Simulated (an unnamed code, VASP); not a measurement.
MgO: VASP beside the unnamed code

```
Mg O
1.0
     4.21421    0.00000    0.00000
     0.00000   -4.21421    0.00000
     0.00000    0.00000   -4.21421
Mg O
4 4
Direct
  0.10067 0.10067 0.00000
  0.50000 0.50000 0.00000
  0.50000 0.00000 0.50000
  0.00000 0.50000 0.50000
  0.50000 0.00000 0.00000
  0.00000 0.50000 0.00000
  0.00000 0.00000 0.50000
  0.50000 0.50000 0.50000
```

Alike in both runs: task single point; functional PBEsol; k mesh 6 × 6 × 6; occupations gaussian, width 0.05 eV; no spin polarisation.

```csv
,VASP,unnamed code
version,VASP 6.6.1,unnamed code
potentials or method,"VASP PAW PBE potentials, release 64 (Mg, O)","scalar-relativistic, plane waves, PAW"
plane-wave cutoff (eV),520,420
valence electrons in the cell,32,64
```

The unnamed code gave:

- gap on the k mesh at the Fermi level (eV): 4.54
- least direct gap on the mesh (eV): 4.54
- pressure (GPa): 10.7
- traceless stress, the component that is largest in VASP (GPa): -9.83
- rms of the force components (eV/Å): 1.909

**Question.** Estimate VASP's values.

**Answer.** gap on the k mesh at the Fermi level (eV): 4.54; least direct gap on the mesh (eV): 4.54; pressure (GPa): 10.7; traceless stress, the component that is largest in VASP (GPa): -10.15; rms of the force components (eV/Å): 1.962.

VASP's potentials were made for PBE, not for PBEsol. Atom by atom the forces differ by 0.054 eV/Å (rms over components). The functional is the same, so the differences come from potentials, cutoffs and numerics. VASP's potentials hold 32 valence electrons a cell and the unnamed code's 64, so a difference there can come from the potentials and not from the codes.

Time and hardware:

- unnamed code: 13 s of wall time on 1 thread of an Arm Neoverse V1, started by `dft run input.yaml --threads 1 --pin off --max-ram 2560MiB --backend cpu --events-out ev --progress --plain --runs-dir out`.

Each run was timed once on a shared host, so it is rough. A run may also have computed things that aren't shown. The unnamed code was a development build. These times show the scale of the cost.
